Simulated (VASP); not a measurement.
Here is a VASP 6.6.1 calculation.

File INCAR:

```
SYSTEM = Nb2WSe5
  ALGO = Normal
  EDIFF = 1E-6
  ENCUT = 500
  GGA = PE
  GGA_COMPAT = .False.
  ISIF = 2
  ISMEAR = 0
  LASPH = .True.
  LCHARG = .False.
  LREAL = .False.
  LWAVE = .False.
  NBANDS = 45
  NELM = 120
  PREC = Accurate
  SIGMA = 0.15
```

KPOINTS

```
k-points
0
Gamma
  2 2 2
  0 0 0
```

File POSCAR:

```
Nb2WSe5
1.0
    5.3516912058      0.0000000000      0.0000000000
    0.0000000000      5.3516912058      0.0000000000
    0.0000000000      0.0000000000      5.5242790349
Nb W Se
2 1 5
Direct
    0.0000000000      0.0000000000      0.0000000000
    0.0000000000      0.0000000000      0.5000000000
    0.5000000000      0.5000000000      0.0000000000
    0.0000000000      0.5000000000      0.5000000000
    0.5000000000      0.0000000000      0.5000000000
    0.0000000000      0.5000000000      0.0000000000
    0.5000000000      0.0000000000      0.0000000000
    0.5000000000      0.5000000000      0.5000000000
```

Potentials or basis: VASP PAW PBE potentials, release 64 (Nb_sv, W_sv, Se).

Run with:

```sh
$ cat potpaw_PBE.64/Nb_sv/POTCAR potpaw_PBE.64/W_sv/POTCAR potpaw_PBE.64/Se/POTCAR > POTCAR
$ mpirun -np 1 vasp_std > vasp.out
```

Q: Predict the band gap on the k mesh.

A: Zero (bands 35 and 36 overlap by 0.83 eV).

Q: Estimate the pressure.

A: 0.0 GPa.

Stress tensor (GPa, compression positive):
```
-0.07  0.00  0.00
 0.00 -0.07  0.00
 0.00  0.00  0.14
```

Caveat: the k points lie up to 0.59 Å⁻¹ apart, too coarse for converged energies and pressures of a metal; spin-orbit coupling is left out, which moves the levels of the heavy elements.

Timing: the PBE single point behind this (8 atoms in its input) took 50 s (wall time) on one MPI rank of Intel Xeon (Emerald Rapids). The host was shared, so the time is rough.
